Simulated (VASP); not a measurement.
CoCN, 3 atoms in the cell. It takes space group R3m (No. 160, trigonal). The conventional cell has a = 2.804 Å, b = 2.804 Å, c = 10.821 Å, α = 90.00°, β = 90.00°, γ = 120.00°. Co (site symmetry 3m) has 3 N at 1.99 Å and 3 C at 2.00 Å within 2.6 Å. C (site symmetry 3m) has 1 N at 1.27 Å within 1.7 Å. Within 1.7 Å of N (site symmetry 3m) lie 1 C at 1.27 Å. 

* Program: VASP 6.6.1
* Task: single point
* Functional: PBE
* Potentials or basis: VASP PAW PBE potentials, release 64 (Co, C, N)
* Cutoff: 600 eV
* k mesh: 14 × 14 × 14
* Occupations: fermi-dirac, width 0.1 eV
* Spin: collinear spin, ferromagnetic start
* Starting moments: [1.8, 0.0, 0.0] μB
* Dipole correction: no
* Further INCAR settings: ALGO = Normal; EDIFF = 1e-06; NBANDS = 20

Potentials or basis: VASP PAW PBE potentials, release 64 (Co, C, N).

Run with:

```sh
$ cat potpaw_PBE.64/Co/POTCAR potpaw_PBE.64/C/POTCAR potpaw_PBE.64/N/POTCAR > POTCAR
$ mpirun -np 1 vasp_std > vasp.out
```

Hardware: 1 thread of Oxide Virtual Turin-like Processor, with other jobs on the host.

How long does it take, and how much memory?

It took 12 min on 1 thread of Oxide Virtual Turin-like Processor, with other jobs on the host, peak memory 0.39 GiB. Counts: scf iterations 15, k points 288.
